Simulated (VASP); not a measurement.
# BaSrTeS (P4/nmm) in VASP: a series of runs

Runs on BaSrTeS. Level: PBE. Tasks: single point.

Program: VASP 6.6.1. These are calculated values, not measurements. Logs are shortened: lines on timing, memory, paths and dates and some standing lists are left out, and cuts for length are marked.

### 1 The cell of the first run

Symmetry: P4/nmm, No. 129, tetragonal system. The conventional cell has a = 4.546 Å, b = 4.546 Å, c = 13.113 Å, α = 90.00°, β = 90.00°, γ = 90.00°. Ba (site symmetry 4mm) has 5 S at 3.21 Å and 1 Te at 3.25 Å within 4.2 Å. S (site symmetry 4mm) has 5 Ba at 3.21 Å and 1 Sr at 3.25 Å within 4.2 Å. Within 4.2 Å of Sr (site symmetry 4mm) lie 5 Te at 3.21 to 3.40 Å and 1 S at 3.25 Å. Within 4.2 Å of Te (site symmetry 4mm) lie 5 Sr at 3.21 to 3.40 Å and 1 Ba at 3.25 Å.

### 2 Single point, PBE

File INCAR:

```
SYSTEM = BaSrTeS
ALGO = Normal
EDIFF = 1E-6
ENCUT = 400
GGA = PE
GGA_COMPAT = .FALSE.
ISIF = 2
ISMEAR = 0
LASPH = .TRUE.
LCHARG = .FALSE.
LREAL = .FALSE.
LWAVE = .FALSE.
NBANDS = 42
NELM = 120
PREC = Accurate
SIGMA = 0.03
```

File KPOINTS:

```
k-points
0
G
  6 6 2
  0 0 0
```

File POSCAR:

```
BaSrTeS
1.0
    4.5462682131      0.0000000000      0.0000000000
    0.0000000000      4.5462682131      0.0000000000
    0.0000000000      0.0000000000     13.1128373018
Ba S Sr Te
2 2 2 2
Direct
    0.0000000000      0.0000000000      0.0000000000
    0.5000000000      0.5000000000      0.2451564834
    0.5000000000      0.5000000000      0.0000000000
    0.0000000000      0.0000000000      0.2451564834
    0.0000000000      0.0000000000      0.4928145550
    0.5000000000      0.5000000000      0.7523419284
    0.5000000000      0.5000000000      0.4928145550
    0.0000000000      0.0000000000      0.7523419284
```

Potentials or basis: VASP PAW PBE potentials, release 64 (Ba_sv, S, Sr_sv, Te).

Started as:

```sh
$ cat potpaw_PBE.64/Ba_sv/POTCAR potpaw_PBE.64/S/POTCAR potpaw_PBE.64/Sr_sv/POTCAR potpaw_PBE.64/Te/POTCAR > POTCAR
$ mpirun -np 1 vasp_std > vasp.out
```

OUTCAR:

```text
SYSTEM = BaSrTeS
   EDIFF = 1E-6
   ENCUT = 400
   GGA = PE
   ISIF = 2
   ISMEAR = 0
   LASPH = .TRUE.
   LREAL = .FALSE.
   NELM = 120
   PREC = Accurate

 ion  position               nearest neighbor table
   1  0.000  0.000  0.000-   4 3.21   3 3.21   3 3.21   3 3.21   3 3.21   8 3.25   2 4.55   2 4.55
                             2 4.55   2 4.55   6 4.57   6 4.57   6 4.57   6 4.57
   2  0.500  0.500  0.245-   3 3.21   4 3.21   4 3.21   4 3.21   4 3.21   7 3.25   1 4.55   1 4.55
                             1 4.55   1 4.55   5 4.57   5 4.57   5 4.57   5 4.57
   3  0.500  0.500  0.000-   2 3.21   1 3.21   1 3.21   1 3.21   1 3.21   6 3.25
   4  0.000  0.000  0.245-   1 3.21   2 3.21   2 3.21   2 3.21   2 3.21   5 3.25
   5  0.000  0.000  0.493-   7 3.21   7 3.21   7 3.21   7 3.21   4 3.25   8 3.40   2 4.57   2 4.57
                             2 4.57   2 4.57   6 4.68   6 4.68   6 4.68   6 4.68
   6  0.500  0.500  0.752-   8 3.21   8 3.21   8 3.21   8 3.21   3 3.25   7 3.40   1 4.57   1 4.57
                             1 4.57   1 4.57   5 4.68   5 4.68   5 4.68   5 4.68
   7  0.500  0.500  0.493-   5 3.21   5 3.21   5 3.21   5 3.21   2 3.25   6 3.40
   8  0.000  0.000  0.752-   6 3.21   6 3.21   6 3.21   6 3.21   1 3.25   5 3.40

  LATTYP: Found a simple tetragonal cell.
 ALAT       =     4.5462682131
 C/A-ratio  =     2.8843078954

  Lattice vectors:

 A1 = (   4.5462682131,   0.0000000000,   0.0000000000)
 A2 = (   0.0000000000,   4.5462682131,   0.0000000000)
 A3 = (   0.0000000000,   0.0000000000,  13.1128373018)

Analysis of symmetry for initial positions (statically):
=====================================================================
 Subroutine PRICEL returns:
 Original cell was already a primitive cell.

 Routine SETGRP: Setting up the symmetry group for a
 simple tetragonal supercell.

 Subroutine GETGRP returns: Found 16 space group operations
 (whereof  8 operations were pure point group operations)
 out of a pool of 16 trial point group operations.

The static configuration has the point symmetry C_4v.
 The point group associated with its full space group is D_4h.

Analysis of symmetry for dynamics (positions and initial velocities):
=====================================================================
 Subroutine PRICEL returns:
 Original cell was already a primitive cell.

 Routine SETGRP: Setting up the symmetry group for a
 simple tetragonal supercell.

 Subroutine GETGRP returns: Found 16 space group operations
 (whereof  8 operations were pure point group operations)
 out of a pool of 16 trial point group operations.

The dynamic configuration has the point symmetry C_4v.
 The point group associated with its full space group is D_4h.

 Subroutine INISYM returns: Found 16 space group operations
 (whereof  8 operations are pure point group operations),
 and found     1 'primitive' translations

----------------------------------------------------------------------------------------

                                     Primitive cell

  volume of cell :     271.0234

  direct lattice vectors                    reciprocal lattice vectors
     4.546268213  0.000000000  0.000000000     0.219960626  0.000000000  0.000000000
     0.000000000  4.546268213  0.000000000     0.000000000  0.219960626  0.000000000
     0.000000000  0.000000000 13.112837302     0.000000000  0.000000000  0.076261146

  length of vectors
     4.546268213  4.546268213 13.112837302     0.219960626  0.219960626  0.076261146

  position of ions in fractional coordinates (direct lattice)
     0.000000000  0.000000000  0.000000000
     0.500000000  0.500000000  0.245156483
     0.500000000  0.500000000  0.000000000
     0.000000000  0.000000000  0.245156483
     0.000000000  0.000000000  0.492814555
     0.500000000  0.500000000  0.752341928
     0.500000000  0.500000000  0.492814555
     0.000000000  0.000000000  0.752341928

  ion indices of the primitive-cell ions
   primitive index   ion index
                 1           1
                 2           2
                 3           3
                 4           4
                 5           5
                 6           6
                 7           7
                 8           8

----------------------------------------------------------------------------------------

 KPOINTS: k-points

Automatic generation of k-mesh.
 Grid dimensions read from file:
 generate k-points for:    6    6    2

 Generating k-lattice:

  Cartesian coordinates                     Fractional coordinates (reciprocal lattice)
     0.036660104  0.000000000  0.000000000     0.166666667  0.000000000  0.000000000
     0.000000000  0.036660104  0.000000000     0.000000000  0.166666667  0.000000000
     0.000000000  0.000000000  0.038130573     0.000000000  0.000000000  0.500000000

  Length of vectors
     0.036660104  0.036660104  0.038130573

  Shift w.r.t. Gamma in fractional coordinates (k-lattice)
     0.000000000  0.000000000  0.000000000

 Subroutine IBZKPT returns following result:
 ===========================================

 Found     20 irreducible k-points:

 Following reciprocal coordinates:
            Coordinates               Weight
  0.000000  0.000000  0.000000      1.000000
  0.166667  0.000000  0.000000      4.000000
  0.333333  0.000000  0.000000      4.000000
  0.500000  0.000000  0.000000      2.000000
  0.166667  0.166667  0.000000      4.000000
  0.333333  0.166667  0.000000      8.000000
[... 12 lines left out ...]
  0.500000  0.333333  0.500000      4.000000
  0.500000  0.500000  0.500000      1.000000
   k-points           NKPTS =     20   k-points in BZ     NKDIM =     20   number of bands    NBANDS=     42
   number of dos      NEDOS =    301   number of ions     NIONS =      8
   total plane-waves  NPLWV =  81000
   dimension x,y,z NGX =    30 NGY =   30 NGZ =   90
   dimension x,y,z NGXF=    60 NGYF=   60 NGZF=  180
   ions per type =               2   2   2   2
   NGX,Y,Z   is equivalent  to a cutoff of  10.97, 10.97, 11.41 a.u.
   NGXF,Y,Z  is equivalent  to a cutoff of  21.94, 21.94, 22.82 a.u.
 SYSTEM =  BaSrTeS
   PREC   = accura    normal or accurate (medium, high low for compatibility)
   ISTART =      0    job   : 0-new  1-cont  2-samecut
   ICHARG =      2    charge: 1-file 2-atom 10-const
   ISPIN  =      1    spin polarized calculation?
   LNONCOLLINEAR =      F non collinear calculations
   LSORBIT =      F    spin-orbit coupling
   LASPH  =      T    aspherical Exc in radial PAW
   ENCUT  =  400.0 eV  29.40 Ry    5.42 a.u.   7.41  7.41 21.38*2*pi/ulx,y,z
   NELM   =    120;   NELMIN=  2; NELMDL= -5     # of ELM steps
   EDIFF  = 0.1E-05   stopping-criterion for ELM
   LREAL  =      F    real-space projection
   EDIFFG = 0.1E-04   stopping-criterion for IOM
   NSW    =      0    number of steps for IOM
   IBRION =     -1    ionic relax: 0-MD 1-quasi-New 2-CG
   NFREE  =      0    steps in history (QN), initial steepest desc. (CG)
   ISIF   =      2    stress and relaxation
   ISYM   =      2    0-nonsym 1-usesym 2-fastsym
   POTIM  = 0.5000    time-step for ionic-motion
   TEBEG  =    0.0;   TEEND  =   0.0 temperature during run
   PSTRESS=    0.0 pullay stress
   NELECT =      64.0000    total number of electrons
   NUPDOWN=      -1.0000    fix difference up-down
   EMIN   =  10.00;   EMAX   =-10.00  energy-range for DOS
   EFERMI =   0.00;   METHOD = LEGACY
   ISMEAR =     0;   SIGMA  =   0.03  broadening in eV -4-tet -1-fermi 0-gaus
   EFERMI_NEDOS =   21; number of points for ismear=-14 and -15
   IALGO  =     38    algorithm
   IMIX   =      4    mixing-type and parameters
     AMIX     =   0.40;   BMIX     =  1.00
     AMIX_MAG =   1.60;   BMIX_MAG =  1.00
  volume/ion in A,a.u.               =      33.88       228.62
  Fermi-wavevector in a.u.,A,eV,Ry     =   1.011888  1.912192 13.931248  1.023918
  Thomas-Fermi vector in A             =   2.144965
   LORBIT       =      0    0 simple, 1 ext, 2 COOP (PROOUT), +10 PAW based schemes
   GGA     = PE    functional components
   LHFCALC =     F    Hartree Fock is set to
   AEXX    =    0.0000 exact exchange contribution
   IVDW    =     0    specifies the selected vdW correction
   LEPSILON=     F    determine dielectric tensor
   LRPA    =     F    only Hartree local field effects (RPA)
 non-spin polarized calculation
 Gauss-broadening in eV      SIGMA  =   0.03
  energy-cutoff  :      400.00
  volume of cell :      271.02
 maximum number of plane-waves:      4979
 NGX is ok and might be reduce to    30
   NGX = 15   NGY = 15   NGZ = 43

 number of electron      64.0000004 magnetization

 Free energy of the ion-electron system (eV)
  ---------------------------------------------------
  ext. energy  EPLUGINS =         0.00000000
  ---------------------------------------------------
  free energy    TOTEN  =       -36.48050785 eV

  energy without entropy =      -36.48050785  energy(sigma->0) =      -36.48050785

 E-fermi :   2.6176     XC(G=0):  -8.6699

 val. band max:        2.3751540777   @ k =   0.0000   0.0000   0.0000
 cond. band min:       4.1599625595   @ k =   0.0000   0.0000   0.0000
 fundamental gap:      1.7848084818
 Fermi energy:         2.6176455724

 k-point     1 :       0.0000    0.0000    0.0000
  band No.  band energies     occupation
      1     -31.9733      2.00000
      2     -31.9699      2.00000
      3     -23.9452      2.00000
      4     -23.9192      2.00000
      5     -14.0299      2.00000
      6     -14.0236      2.00000
[... 34 lines left out ...]
     41       6.6251      0.00000
     42       6.6596      0.00000

 k-point     2 :       0.1667    0.0000    0.0000
  band No.  band energies     occupation
      1     -31.9724      2.00000
      2     -31.9695      2.00000
      3     -23.9400      2.00000
      4     -23.9175      2.00000
      5     -14.0559      2.00000
      6     -14.0486      2.00000
[... 799 lines left out ...]
     41       8.2516      0.00000
     42       8.2585      0.00000

 k-point    20 :       0.5000    0.5000    0.5000
  band No.  band energies     occupation
      1     -31.9663      2.00000
      2     -31.9663      2.00000
      3     -23.9060      2.00000
      4     -23.9060      2.00000
      5     -14.0959      2.00000
      6     -14.0959      2.00000
[... 34 lines left out ...]
     41       8.1307      0.00000
     42       8.2349      0.00000

------------------------ aborting loop because EDIFF is reached ----------------------------------------

  FORCE on cell =-STRESS in cart. coord.  units (eV):
  Direction    XX          YY          ZZ          XY          YZ          ZX
  --------------------------------------------------------------------------------------
  -------------------------------------------------------------------------------------
  Total        4.7360026      4.7360026      3.5964909      0.0000000      0.0000000      0.0000000
  in kB       27.9972729     27.9972729     21.2609550      0.0000000      0.0000000      0.0000000
  external PRESSURE =      25.7518336 kB  Pullay stress =       0.0000000 kB

 VOLUME and BASIS-vectors are now :
 -----------------------------------------------------------------------------
  energy-cutoff  :      400.00
  volume of cell :      271.02
      direct lattice vectors                 reciprocal lattice vectors
     4.546268213  0.000000000  0.000000000     0.219960626  0.000000000  0.000000000
     0.000000000  4.546268213  0.000000000     0.000000000  0.219960626  0.000000000
     0.000000000  0.000000000 13.112837302     0.000000000  0.000000000  0.076261146

 POSITION                                       TOTAL-FORCE (eV/Angst)
 -----------------------------------------------------------------------------------
      0.00000      0.00000      0.00000        -0.000000      0.000000      0.786125
      2.27313      2.27313      3.21470        -0.000000     -0.000000     -0.786125
      2.27313      2.27313      0.00000        -0.000000     -0.000000     -0.343051
      0.00000      0.00000      3.21470        -0.000000      0.000000      0.343051
      0.00000      0.00000      6.46220        -0.000000      0.000000     -0.313035
      2.27313      2.27313      9.86534        -0.000000     -0.000000      0.313035
      2.27313      2.27313      6.46220         0.000000     -0.000000      0.795656
      0.00000      0.00000      9.86534        -0.000000      0.000000     -0.795656
 -----------------------------------------------------------------------------------
    total drift:                                0.000000      0.000000      0.000008

  FREE ENERGIE OF THE ION-ELECTRON SYSTEM (eV)
  ---------------------------------------------------
  free  energy   TOTEN  =       -36.4805078543 eV

  energy  without entropy=      -36.4805078543  energy(sigma->0) =      -36.48050785
```

Run time: 4 min. Hardware: 1 thread of Intel Xeon 8481C, shared host; peak memory 0.36 GiB.

What came out:

- Free energy: -36.4805 eV
- Pressure: 2.6 GPa
- Largest force: 0.796 eV/Å
- Band gap on the k mesh: 1.78 eV

Forces on the atoms (eV/Å):
```
Ba   0.000  0.000  0.786
Ba   0.000  0.000 -0.786
S    0.000  0.000 -0.343
S    0.000  0.000  0.343
Sr   0.000  0.000 -0.313
Sr   0.000  0.000  0.313
Te   0.000  0.000  0.796
Te   0.000  0.000 -0.796
```

Stress tensor (GPa, compression positive):
```
2.80 0.00 0.00
0.00 2.80 0.00
0.00 0.00 2.13
```

Levels at points of the mesh, in eV from the valence-band top:
```
           k point  band 30  band 31  band 32  band 33  band 34  band 35
(0.00, 0.00, 0.00)    -0.02     0.00     0.00     1.78     2.38     2.51
(0.50, 0.00, 0.00)    -1.07    -0.90    -0.90     4.25     4.25     4.69
(0.50, 0.50, 0.00)    -0.45    -0.38    -0.38     1.80     1.80     3.95
(0.00, 0.00, 0.50)    -0.20    -0.08    -0.08     1.88     2.05     2.94
(0.50, 0.00, 0.50)    -1.08    -0.87    -0.87     4.04     4.04     4.59
(0.50, 0.50, 0.50)    -0.64    -0.48    -0.48     2.35     2.35     2.61
```

Caveat: spin-orbit coupling is left out, which moves the levels of the heavy elements. A k mesh can miss the band edges.

### 3 Single point, PBE

This run uses another cell than the first one, of 34.21 Å³/atom.

File INCAR:

```
  ALGO = Normal
  EDIFF = 1E-6
  ENCUT = 400
  GGA = PE
  GGA_COMPAT = F
  ISIF = 2
  ISMEAR = 0
  LASPH = T
  LCHARG = T
  LELF = T
  LREAL = F
  LVHAR = T
  LWAVE = F
  NBANDS = 42
  NELM = 120
  PREC = Accurate
  SIGMA = 0.03
```

File KPOINTS:

```
k-points
0
Gamma
  6 6 2
```

File POSCAR:

```
BaSrTeS
1.0
    4.5462682131      0.0000000000      0.0000000000
    0.0000000000      4.5462682131      0.0000000000
    0.0000000000      0.0000000000     13.2430800092
Ba S Sr Te
2 2 2 2
Direct
    0.0000000000      0.0000000000      0.0046135084
    0.5000000000      0.5000000000      0.2405429750
    0.5000000000      0.5000000000     -0.0021614329
    0.0000000000      0.0000000000      0.2473179163
    0.0000000000      0.0000000000      0.4847380333
    0.5000000000      0.5000000000      0.7604184501
    0.5000000000      0.5000000000      0.5015412542
    0.0000000000      0.0000000000      0.7436152292
```

Potentials or basis: VASP PAW PBE potentials, release 64 (Ba_sv, S, Sr_sv, Te).

Started as:

```sh
$ cat potpaw_PBE.64/Ba_sv/POTCAR potpaw_PBE.64/S/POTCAR potpaw_PBE.64/Sr_sv/POTCAR potpaw_PBE.64/Te/POTCAR > POTCAR
$ mpirun -np 1 vasp_std > vasp.out
```

Wall time 3.1 min (1 thread of Intel Xeon 8481C, shared host); peak memory 0.36 GiB.

The run converged. Its results:

```yaml
Free_energy: -36.6758 eV
Pressure: 1.9 GPa
Largest_force: 0.042 eV/Å
Band_gap_on_the_k_mesh: 1.43 eV
```

Forces on the atoms (eV/Å):
```
Ba   0.000  0.000 -0.016
Ba   0.000  0.000  0.016
S    0.000  0.000 -0.042
S    0.000  0.000  0.042
Sr   0.000  0.000 -0.005
Sr   0.000  0.000  0.005
Te   0.000  0.000  0.023
Te   0.000  0.000 -0.023
```

Stress tensor (GPa, compression positive):
```
2.68 0.00 0.00
0.00 2.68 0.00
0.00 0.00 0.21
```

Levels at points of the mesh, in eV from the valence-band top:
```
           k point  band 30  band 31  band 32  band 33  band 34  band 35
(0.00, 0.00, 0.00)    -0.32     0.00     0.00     1.43     2.09     2.18
(0.50, 0.00, 0.00)    -1.12    -1.06    -1.06     3.87     3.87     4.31
(0.50, 0.50, 0.00)    -0.86    -0.76    -0.76     1.45     1.45     3.46
(0.00, 0.00, 0.50)    -0.47    -0.03    -0.03     1.49     1.79     2.70
(0.50, 0.00, 0.50)    -1.09    -1.07    -1.07     3.67     3.67     4.21
(0.50, 0.50, 0.50)    -1.01    -0.98    -0.98     1.89     1.89     2.37
```

Caveat: spin-orbit coupling is left out, which moves the levels of the heavy elements. A k mesh can miss the band edges.
